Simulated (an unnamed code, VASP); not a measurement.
## One calculation of Sb, two programs

```xyz
4
Lattice="5.1680 0.0000 0.0000 -2.5840 4.4756 0.0000 0.0000 0.0000 6.2331" Properties=species:S:1:pos:R:3 pbc="T T T"
Sb    0.0000    2.9838    3.0630
Sb    2.5840    1.4919    6.1795
Sb    2.5840    1.4919    3.1702
Sb    0.0000    2.9838    0.0536
```

Alike in both runs: task relaxation of cell and atoms; functional PBEsol; k mesh 12 × 12 × 8; occupations gaussian, width 0.1 eV; no spin polarisation.

|  | VASP | unnamed code |
| --- | --- | --- |
| version | VASP 6.6.1 | unnamed code |
| potentials or method | VASP PAW PBE potentials, release 64 (Sb) | scalar-relativistic, plane waves, PAW |
| plane-wave cutoff (eV) | 600 | 420 |
| valence electrons in the cell | 20 | 60 |

VASP gave:

- gap on the k mesh at the Fermi level, each at its own relaxed structure (eV): none
- relaxed volume (Å³/atom): 36.91
- relaxed length of the cell vector where the two differ most in proportion (Å): 5.190

Question: Which values does the unnamed code return?

Answer: gap on the k mesh at the Fermi level, each at its own relaxed structure (eV): none; relaxed volume (Å³/atom): 36.87; relaxed length of the cell vector where the two differ most in proportion (Å): 5.185.

VASP's potentials were made for PBE, not for PBEsol. A gap of «none» marks a metal or a gap that the smearing closes. VASP's potentials hold 20 valence electrons a cell and the unnamed code's 60, so a difference there can come from the potentials and not from the codes.

Neither program's run includes spin-orbit coupling.
